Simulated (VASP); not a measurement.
# Ca in VASP: single point with PBE

Aim: the single point of Ca with PBE.

All numbers are computed with VASP 6.6.1; they aren't measurements. Logs are shortened: lines on timing, memory, paths and dates and some standing lists are left out, and cuts for length are marked.

### 1 The cell of the first run

The cell holds a sublattice, 1 atom: a = 3.506 Å, b = 3.506 Å, c = 3.506 Å, α = 90.00°, β = 90.00°, γ = 90.00°.

### 2 Single point, PBE

Contents of INCAR:

```
ALGO = Normal ; EDIFF = 1E-6
ENCUT = 400 ; GGA = PE
GGA_COMPAT = False ; ISIF = 2
ISMEAR = 0 ; LASPH = True
LCHARG = False ; LREAL = False
LWAVE = False ; NBANDS = 11
NELM = 120 ; PREC = Accurate
SIGMA = 0.1
```

Contents of KPOINTS:

```
k-points
0
Gamma
  10 10 10
```

Contents of POSCAR:

```
Ca
1.0
    3.5056854800      0.0000000000      0.0000000000
    0.0000000000      3.5056854800      0.0000000000
    0.0000000000      0.0000000000      3.5056854800
Ca
1
Direct
    0.0000000000      0.0000000000      0.0000000000
```

Potentials or basis: VASP PAW PBE potentials, release 64 (Ca_sv).

Launch:

```
cat potpaw_PBE.64/Ca_sv/POTCAR > POTCAR
mpirun -np 1 vasp_std > vasp.out
```

OUTCAR:

```text
EDIFF = 1E-6
   ENCUT = 400
   GGA = PE
   ISIF = 2
   ISMEAR = 0
   LASPH = True
   LREAL = False
   NELM = 120
   PREC = Accurate

 ion  position               nearest neighbor table
   1  0.000  0.000  0.000-

  LATTYP: Found a simple cubic cell.
 ALAT       =     3.5056854800

  Lattice vectors:

 A1 = (   3.5056854800,   0.0000000000,   0.0000000000)
 A2 = (   0.0000000000,   3.5056854800,   0.0000000000)
 A3 = (   0.0000000000,   0.0000000000,   3.5056854800)

Analysis of symmetry for initial positions (statically):
=====================================================================
 Subroutine PRICEL returns:
 Original cell was already a primitive cell.

 Routine SETGRP: Setting up the symmetry group for a
 simple cubic supercell.

 Subroutine GETGRP returns: Found 48 space group operations
 (whereof 48 operations were pure point group operations)
 out of a pool of 48 trial point group operations.

The static configuration has the point symmetry O_h .

Analysis of symmetry for dynamics (positions and initial velocities):
=====================================================================
 Subroutine PRICEL returns:
 Original cell was already a primitive cell.

 Routine SETGRP: Setting up the symmetry group for a
 simple cubic supercell.

 Subroutine GETGRP returns: Found 48 space group operations
 (whereof 48 operations were pure point group operations)
 out of a pool of 48 trial point group operations.

The dynamic configuration has the point symmetry O_h .

 Subroutine INISYM returns: Found 48 space group operations
 (whereof 48 operations are pure point group operations),
 and found     1 'primitive' translations

----------------------------------------------------------------------------------------

                                     Primitive cell

  volume of cell :      43.0843

  direct lattice vectors                    reciprocal lattice vectors
     3.505685480  0.000000000  0.000000000     0.285250918  0.000000000  0.000000000
     0.000000000  3.505685480  0.000000000     0.000000000  0.285250918  0.000000000
     0.000000000  0.000000000  3.505685480     0.000000000  0.000000000  0.285250918

  length of vectors
     3.505685480  3.505685480  3.505685480     0.285250918  0.285250918  0.285250918

[... 82 lines left out ...]
   IBRION =     -1    ionic relax: 0-MD 1-quasi-New 2-CG
   NFREE  =      0    steps in history (QN), initial steepest desc. (CG)
   ISIF   =      2    stress and relaxation
   ISYM   =      2    0-nonsym 1-usesym 2-fastsym
   POTIM  = 0.5000    time-step for ionic-motion
   TEBEG  =    0.0;   TEEND  =   0.0 temperature during run
   PSTRESS=    0.0 pullay stress
   NELECT =      10.0000    total number of electrons
   NUPDOWN=      -1.0000    fix difference up-down
   EMIN   =  10.00;   EMAX   =-10.00  energy-range for DOS
   EFERMI =   0.00;   METHOD = LEGACY
   ISMEAR =     0;   SIGMA  =   0.10  broadening in eV -4-tet -1-fermi 0-gaus
   EFERMI_NEDOS =   21; number of points for ismear=-14 and -15
   IALGO  =     38    algorithm
   IMIX   =      4    mixing-type and parameters
     AMIX     =   0.40;   BMIX     =  1.00
     AMIX_MAG =   1.60;   BMIX_MAG =  1.00
  volume/ion in A,a.u.               =      43.08       290.75
  Fermi-wavevector in a.u.,A,eV,Ry     =   1.006086  1.901227 13.771947  1.012210
  Thomas-Fermi vector in A             =   2.138807
   LORBIT       =      0    0 simple, 1 ext, 2 COOP (PROOUT), +10 PAW based schemes
   GGA     = PE    functional components
   LHFCALC =     F    Hartree Fock is set to
   AEXX    =    0.0000 exact exchange contribution
   IVDW    =     0    specifies the selected vdW correction
   LEPSILON=     F    determine dielectric tensor
   LRPA    =     F    only Hartree local field effects (RPA)
 non-spin polarized calculation
 Gauss-broadening in eV      SIGMA  =   0.10
  energy-cutoff  :      400.00
  volume of cell :       43.08
 maximum number of plane-waves:       804
 NGX is ok and might be reduce to    24
   NGX = 11   NGY = 11   NGZ = 11

 number of electron      10.0000007 magnetization

 Free energy of the ion-electron system (eV)
  ---------------------------------------------------
  ext. energy  EPLUGINS =         0.00000000
  ---------------------------------------------------
  free energy    TOTEN  =        -1.54229174 eV

  energy without entropy =       -1.53815122  energy(sigma->0) =       -1.54022148

 E-fermi :   1.8214     XC(G=0):  -7.6472

 val. band max:        1.8190801336   @ k =   0.5000   0.3000   0.3000
 cond. band min:       1.8287352732   @ k =   0.5000   0.3000   0.0000
 fundamental gap:      0.0096551395
 Fermi energy:         1.8214373169

 k-point     1 :       0.0000    0.0000    0.0000
  band No.  band energies     occupation
      1     -40.4143      2.00000
      2     -21.3032      2.00000
      3     -21.3032      2.00000
      4     -21.3032      2.00000
      5      -2.0564      2.00000
      6       2.6225      0.00000
      7       2.6225      0.00000
      8       5.8823      0.00000
      9       5.8823      0.00000
     10       5.8823      0.00000
     11      10.3978      0.00000
[... 309 lines left out ...]
 k-point    24 :       0.3000    0.1000    0.1000
  band No.  band energies     occupation
      1     -40.3988      2.00000
      2     -21.4393      2.00000
      3     -21.3105      2.00000
      4     -21.3088      2.00000
      5      -0.6022      2.00000
      6       2.6556      0.00000
      7       3.0492      0.00000
      8       4.8061      0.00000
      9       4.8821      0.00000
     10       5.6803      0.00000
     11       7.6381      0.00000

 [... further k-points ...]

------------------------ aborting loop because EDIFF is reached ----------------------------------------

  FORCE on cell =-STRESS in cart. coord.  units (eV):
  Direction    XX          YY          ZZ          XY          YZ          ZX
  --------------------------------------------------------------------------------------
  -------------------------------------------------------------------------------------
  Total       -0.0021001     -0.0021001     -0.0021001      0.0000000      0.0000000     -0.0000000
  in kB       -0.0780968     -0.0780968     -0.0780968      0.0000000      0.0000000     -0.0000000
  external PRESSURE =      -0.0780968 kB  Pullay stress =       0.0000000 kB

 VOLUME and BASIS-vectors are now :
 -----------------------------------------------------------------------------
  energy-cutoff  :      400.00
  volume of cell :       43.08
      direct lattice vectors                 reciprocal lattice vectors
     3.505685480  0.000000000  0.000000000     0.285250918  0.000000000  0.000000000
     0.000000000  3.505685480  0.000000000     0.000000000  0.285250918  0.000000000
     0.000000000  0.000000000  3.505685480     0.000000000  0.000000000  0.285250918

 POSITION                                       TOTAL-FORCE (eV/Angst)
 -----------------------------------------------------------------------------------
      0.00000      0.00000      0.00000         0.000000      0.000000      0.000000
 -----------------------------------------------------------------------------------
    total drift:                                0.000000      0.000000      0.000000

  FREE ENERGIE OF THE ION-ELECTRON SYSTEM (eV)
  ---------------------------------------------------
  free  energy   TOTEN  =        -1.5422917350 eV

  energy  without entropy=       -1.5381512183  energy(sigma->0) =       -1.54022148
```

stdout:

```text
POSCAR found type information on POSCAR Ca
 POSCAR found :  1 types and       1 ions
 scaLAPACK will be used
 LDA part: xc-table for (Slater+PW92), standard interpolation
 POSCAR, INCAR and KPOINTS ok, starting setup
 FFT: planning ... GRIDC
 FFT: planning ... GRID_SOFT
 FFT: planning ... GRID
 WAVECAR not read
 entering main loop
```

Wall time 15 s (1 thread of Intel Xeon 8259CL, shared host); peak memory 0.15 GiB.

Results:

- Free energy: -1.5423 eV
- Pressure: 0.0 GPa
- Band gap on the k mesh: zero (bands 5 and 6 overlap by 1.18 eV)
